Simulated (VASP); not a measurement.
# La (P6_3/mmc) in VASP: single point with PBE

Aim: the single point of La with PBE.

Everything below comes from runs of VASP 6.6.1. Logs are shortened: lines on timing, memory, paths and dates and some standing lists are left out, and cuts for length are marked.

## (1) The cell of the first run

The structure is hexagonal, space group P6_3/mmc (No. 194). Conventional cell: a = 3.780 Å, b = 3.780 Å, c = 6.103 Å, α = 90.00°, β = 90.00°, γ = 120.00°. Within 4.9 Å of La (site symmetry -6m2) lie 12 La at 3.75 to 3.78 Å.

## (2) Single point, PBE

The input, INCAR:

```
  PREC = Accurate
  ENCUT = 500
  EDIFF = 1E-6
  ISMEAR = -1
  SIGMA = 0.1
  LREAL = False
  LASPH = True
  NELM = 200
  ALGO = Normal
  ISIF = 2
  LWAVE = False
  LCHARG = False
  GGA = PE
  NBANDS = 18
  GGA_COMPAT = False
  LMAXMIX = 6
```

The input, KPOINTS:

```
Automatic mesh
0
Gamma
  13 13 7
```

The input, POSCAR:

```
La
1.0
    3.7797227921      0.0000000000      0.0000000000
   -1.8898613960      3.2733359572      0.0000000000
    0.0000000000      0.0000000000      6.1030882627
La
2
Direct
    0.3333333333      0.6666666667      0.2500000000
    0.6666666667      0.3333333333      0.7500000000
```

Potentials or basis: VASP PAW PBE potentials, release 64 (La).

Started as:

```
$ cat potpaw_PBE.64/La/POTCAR > POTCAR
$ mpirun -np 1 vasp_std > vasp.out
```

OUTCAR:

```text
PREC = Accurate
   ENCUT = 500
   EDIFF = 1E-6
   ISMEAR = -1
   LREAL = False
   LASPH = True
   NELM = 200
   ISIF = 2
   GGA = PE

 ion  position               nearest neighbor table
   1  0.333  0.667  0.250-
   2  0.667  0.333  0.750-

  LATTYP: Found a hexagonal cell.
 ALAT       =     3.7797227921
 C/A-ratio  =     1.6146920286

  Lattice vectors:

 A1 = (   3.7797227921,   0.0000000000,   0.0000000000)
 A2 = (  -1.8898613960,   3.2733359572,   0.0000000000)
 A3 = (   0.0000000000,   0.0000000000,   6.1030882627)

Analysis of symmetry for initial positions (statically):
=====================================================================
 Subroutine PRICEL returns:
 Original cell was already a primitive cell.

 Routine SETGRP: Setting up the symmetry group for a
 hexagonal supercell.

 Subroutine GETGRP returns: Found 24 space group operations
 (whereof 12 operations were pure point group operations)
 out of a pool of 24 trial point group operations.

The static configuration has the point symmetry D_3d.
 The point group associated with its full space group is D_6h.

Analysis of symmetry for dynamics (positions and initial velocities):
=====================================================================
 Subroutine PRICEL returns:
 Original cell was already a primitive cell.

 Routine SETGRP: Setting up the symmetry group for a
 hexagonal supercell.

 Subroutine GETGRP returns: Found 24 space group operations
 (whereof 12 operations were pure point group operations)
 out of a pool of 24 trial point group operations.

The dynamic configuration has the point symmetry D_3d.
 The point group associated with its full space group is D_6h.

 Subroutine INISYM returns: Found 24 space group operations
 (whereof 12 operations are pure point group operations),
 and found     1 'primitive' translations

----------------------------------------------------------------------------------------

                                     Primitive cell

  volume of cell :      75.5093

  direct lattice vectors                    reciprocal lattice vectors
     3.779722792  0.000000000  0.000000000     0.264569667  0.152749368  0.000000000
    -1.889861396  3.273335957  0.000000000     0.000000000  0.305498737  0.000000000
     0.000000000  0.000000000  6.103088263     0.000000000  0.000000000  0.163851473

  length of vectors
     3.779722792  3.779722792  6.103088263     0.305498737  0.305498737  0.163851473

  position of ions in fractional coordinates (direct lattice)
     0.333333333  0.666666667  0.250000000
     0.666666667  0.333333333  0.750000000

  ion indices of the primitive-cell ions
   primitive index   ion index
                 1           1
                 2           2

----------------------------------------------------------------------------------------

 KPOINTS: Automatic mesh

Automatic generation of k-mesh.
 Grid dimensions read from file:
 generate k-points for:   13   13    7

 Generating k-lattice:

  Cartesian coordinates                     Fractional coordinates (reciprocal lattice)
     0.020351513  0.011749951  0.000000000     0.076923077  0.000000000  0.000000000
     0.000000000  0.023499903  0.000000000     0.000000000  0.076923077  0.000000000
     0.000000000  0.000000000  0.023407353     0.000000000  0.000000000  0.142857143

  Length of vectors
     0.023499903  0.023499903  0.023407353

  Shift w.r.t. Gamma in fractional coordinates (k-lattice)
     0.000000000  0.000000000  0.000000000

 Subroutine IBZKPT returns following result:
 ===========================================

 Found     84 irreducible k-points:

 Following reciprocal coordinates:
            Coordinates               Weight
  0.000000  0.000000  0.000000      1.000000
  0.076923  0.000000  0.000000      6.000000
  0.153846 -0.000000  0.000000      6.000000
  0.230769 -0.000000  0.000000      6.000000
  0.307692 -0.000000  0.000000      6.000000
  0.384615  0.000000  0.000000      6.000000
[... 16 lines left out ...]
  0.076923  0.000000  0.142857     12.000000
  0.153846 -0.000000  0.142857     12.000000
 [... further k-points ...]
   k-points           NKPTS =     84   k-points in BZ     NKDIM =     84   number of bands    NBANDS=     18
   number of dos      NEDOS =    301   number of ions     NIONS =      2
   total plane-waves  NPLWV =  37632
   dimension x,y,z NGX =    28 NGY =   28 NGZ =   48
   dimension x,y,z NGXF=    56 NGYF=   56 NGZF=   96
   ions per type =               2
   NGX,Y,Z   is equivalent  to a cutoff of  12.32, 12.32, 13.08 a.u.
   NGXF,Y,Z  is equivalent  to a cutoff of  24.63, 24.63, 26.15 a.u.
 SYSTEM =  unknown system
   PREC   = accura    normal or accurate (medium, high low for compatibility)
   ISTART =      0    job   : 0-new  1-cont  2-samecut
   ICHARG =      2    charge: 1-file 2-atom 10-const
   ISPIN  =      1    spin polarized calculation?
   LNONCOLLINEAR =      F non collinear calculations
   LSORBIT =      F    spin-orbit coupling
   LASPH  =      T    aspherical Exc in radial PAW
   ENCUT  =  500.0 eV  36.75 Ry    6.06 a.u.   6.89  6.89 11.13*2*pi/ulx,y,z
   NELM   =    200;   NELMIN=  2; NELMDL= -5     # of ELM steps
   EDIFF  = 0.1E-05   stopping-criterion for ELM
   LREAL  =      F    real-space projection
   EDIFFG = 0.1E-04   stopping-criterion for IOM
   NSW    =      0    number of steps for IOM
   IBRION =     -1    ionic relax: 0-MD 1-quasi-New 2-CG
   NFREE  =      0    steps in history (QN), initial steepest desc. (CG)
   ISIF   =      2    stress and relaxation
   ISYM   =      2    0-nonsym 1-usesym 2-fastsym
   POTIM  = 0.5000    time-step for ionic-motion
   TEBEG  =    0.0;   TEEND  =   0.0 temperature during run
   PSTRESS=    0.0 pullay stress
   NELECT =      22.0000    total number of electrons
   NUPDOWN=      -1.0000    fix difference up-down
   EMIN   =  10.00;   EMAX   =-10.00  energy-range for DOS
   EFERMI =   0.00;   METHOD = LEGACY
   ISMEAR =    -1;   SIGMA  =   0.10  broadening in eV -4-tet -1-fermi 0-gaus
   EFERMI_NEDOS =   21; number of points for ismear=-14 and -15
   IALGO  =     38    algorithm
   IMIX   =      4    mixing-type and parameters
     AMIX     =   0.40;   BMIX     =  1.00
     AMIX_MAG =   1.60;   BMIX_MAG =  1.00
  volume/ion in A,a.u.               =      37.75       254.78
  Fermi-wavevector in a.u.,A,eV,Ry     =   1.085298  2.050916 16.025918  1.177872
  Thomas-Fermi vector in A             =   2.221408
   LORBIT       =      0    0 simple, 1 ext, 2 COOP (PROOUT), +10 PAW based schemes
   GGA     = PE    functional components
   LHFCALC =     F    Hartree Fock is set to
   AEXX    =    0.0000 exact exchange contribution
   IVDW    =     0    specifies the selected vdW correction
   LEPSILON=     F    determine dielectric tensor
   LRPA    =     F    only Hartree local field effects (RPA)
 non-spin polarized calculation
  energy-cutoff  :      500.00
  volume of cell :       75.51
 maximum number of plane-waves:      1933
 NGX is ok and might be reduce to    28

 number of electron      21.9999998 magnetization

 Free energy of the ion-electron system (eV)
  ---------------------------------------------------
  ext. energy  EPLUGINS =         0.00000000
  ---------------------------------------------------
  free energy    TOTEN  =        -9.77940383 eV

  energy without entropy =       -9.65590538  energy(sigma->0) =       -9.71765461

 E-fermi :   7.6954     XC(G=0):  -9.4941

 val. band max:        7.6869511923   @ k =   0.1538   0.1538   0.0000
 cond. band min:       7.6977030704   @ k =   0.3846   0.2308   0.4286
 fundamental gap:      0.0107518780
 Fermi energy:         7.6954367212

 k-point     1 :       0.0000    0.0000    0.0000
  band No.  band energies     occupation
      1     -25.1762      2.00000
      2     -24.9849      2.00000
      3      -9.5282      2.00000
      4      -8.3938      2.00000
      5      -8.3938      2.00000
      6      -8.2156      2.00000
[... 10 lines left out ...]
     17       9.3551      0.00000
     18       9.4272      0.00000

 k-point     2 :       0.0769    0.0000    0.0000
  band No.  band energies     occupation
      1     -25.1672      2.00000
      2     -24.9807      2.00000
      3      -9.5045      2.00000
      4      -8.4548      2.00000
      5      -8.4131      2.00000
      6      -8.2785      2.00000
[... 10 lines left out ...]
     17       9.3808      0.00000
     18       9.4009      0.00000

 k-point     3 :       0.1538   -0.0000    0.0000
  band No.  band energies     occupation
      1     -25.1420      2.00000
      2     -24.9695      2.00000
      3      -9.4357      2.00000
      4      -8.6217      2.00000
      5      -8.4641      2.00000
      6      -8.4463      2.00000
[... 10 lines left out ...]
     17       9.3978      0.00000
     18       9.4338      0.00000

 k-point     4 :       0.2308   -0.0000    0.0000
  band No.  band energies     occupation
      1     -25.1050      2.00000
      2     -24.9548      2.00000
      3      -9.3294      2.00000
      4      -8.8516      2.00000
      5      -8.6687      2.00000
      6      -8.5321      2.00000
[... 10 lines left out ...]
     17       9.4763      0.00000
     18       9.4896      0.00000

 k-point     5 :       0.3077   -0.0000    0.0000
  band No.  band energies     occupation
      1     -25.0630      2.00000
      2     -24.9414      2.00000
      3      -9.1984      2.00000
      4      -9.0883      2.00000
      5      -8.8900      2.00000
      6      -8.6006      2.00000
[... 10 lines left out ...]
     17       9.5031      0.00000
     18       9.5309      0.00000

 k-point     6 :       0.3846    0.0000    0.0000
  band No.  band energies     occupation
      1     -25.0242      2.00000
      2     -24.9337      2.00000
      3      -9.2786      2.00000
      4      -9.0643      2.00000
      5      -9.0633      2.00000
      6      -8.6552      2.00000
[... 10 lines left out ...]
     17       9.4951      0.00000
     18       9.5583      0.00000

 k-point     7 :       0.4615    0.0000    0.0000
  band No.  band energies     occupation
      1     -24.9991      2.00000
      2     -24.9326      2.00000
      3      -9.3837      2.00000
      4      -9.1596      2.00000
      5      -8.9634      2.00000
      6      -8.6853      2.00000
[... 10 lines left out ...]
     17       9.5295      0.00000
     18       9.5773      0.00000

 k-point     8 :       0.0769    0.0769    0.0000
  band No.  band energies     occupation
      1     -25.1502      2.00000
      2     -24.9730      2.00000
      3      -9.4582      2.00000
      4      -8.5573      2.00000
      5      -8.4778      2.00000
      6      -8.3675      2.00000
[... 10 lines left out ...]
     17       9.4472      0.00000
     18       9.4911      0.00000
[... 229 lines left out ...]
     17       9.5004      0.00000
     18       9.6213      0.00000

 k-point    20 :       0.3846    0.2308    0.0000
  band No.  band energies     occupation
      1     -24.9687      2.00000
      2     -24.9372      2.00000
      3      -9.2651      2.00000
      4      -9.0520      2.00000
      5      -8.9308      2.00000
      6      -8.8280      2.00000
[... 10 lines left out ...]
     17       9.4469      0.00000
     18       9.5937      0.00000

 k-point    21 :       0.3077    0.3077    0.0000
  band No.  band energies     occupation
      1     -24.9599      2.00000
      2     -24.9413      2.00000
      3      -9.2113      2.00000
      4      -9.0402      2.00000
      5      -8.9657      2.00000
      6      -8.7812      2.00000
[... 10 lines left out ...]
     17       9.4273      0.00000
     18       9.4923      0.00000

 k-point    22 :       0.0000    0.0000    0.1429
  band No.  band energies     occupation
      1     -25.1670      2.00000
      2     -24.9947      2.00000
      3      -9.4688      2.00000
      4      -8.3852      2.00000
      5      -8.3852      2.00000
      6      -8.2589      2.00000
[... 10 lines left out ...]
     17       9.3187      0.00000
     18       9.4682      0.00000

 k-point    23 :       0.0769    0.0000    0.1429
  band No.  band energies     occupation
      1     -25.1583      2.00000
      2     -24.9902      2.00000
      3      -9.4478      2.00000
      4      -8.4447      2.00000
      5      -8.4039      2.00000
      6      -8.3235      2.00000
[... 10 lines left out ...]
     17       9.3615      0.00000
     18       9.4552      0.00000

 k-point    24 :       0.1538   -0.0000    0.1429
  band No.  band energies     occupation
      1     -25.1337      2.00000
      2     -24.9783      2.00000
      3      -9.3883      2.00000
      4      -8.6070      2.00000
      5      -8.4891      2.00000
      6      -8.4536      2.00000
[... 10 lines left out ...]
     17       9.4556      0.00000
     18       9.5485      0.00000

 [... further k-points ...]

------------------------ aborting loop because EDIFF is reached ----------------------------------------

  FORCE on cell =-STRESS in cart. coord.  units (eV):
  Direction    XX          YY          ZZ          XY          YZ          ZX
  --------------------------------------------------------------------------------------
  -------------------------------------------------------------------------------------
  Total        0.0414559      0.0414559      0.0276401      0.0000000     -0.0000000      0.0000000
  in kB        0.8796224      0.8796224      0.5864750      0.0000000     -0.0000000      0.0000000
  external PRESSURE =       0.7819066 kB  Pullay stress =       0.0000000 kB

 VOLUME and BASIS-vectors are now :
 -----------------------------------------------------------------------------
  energy-cutoff  :      500.00
  volume of cell :       75.51
      direct lattice vectors                 reciprocal lattice vectors
     3.779722792  0.000000000  0.000000000     0.264569667  0.152749368  0.000000000
    -1.889861396  3.273335957  0.000000000     0.000000000  0.305498737  0.000000000
     0.000000000  0.000000000  6.103088263     0.000000000  0.000000000  0.163851473

 POSITION                                       TOTAL-FORCE (eV/Angst)
 -----------------------------------------------------------------------------------
     -0.00000      2.18222      1.52577        -0.000000     -0.000000      0.000000
      1.88986      1.09111      4.57732         0.000000      0.000000      0.000000
 -----------------------------------------------------------------------------------
    total drift:                               -0.000000      0.000000     -0.000000

  FREE ENERGIE OF THE ION-ELECTRON SYSTEM (eV)
  ---------------------------------------------------
  free  energy   TOTEN  =        -9.7794038282 eV

  energy  without entropy=       -9.6559053850  energy(sigma->0) =       -9.71765461
```

It took 2.8 min on 1 thread of Intel Xeon (Emerald Rapids), shared host; peak memory 0.26 GiB.

What came out:

* Free energy: -9.7794 eV
* Pressure: 0.1 GPa
* Band gap on the k mesh: zero (bands 11 and 12 overlap by 1.31 eV)

Caveat: spin-orbit coupling is left out, which moves the levels of the heavy elements.
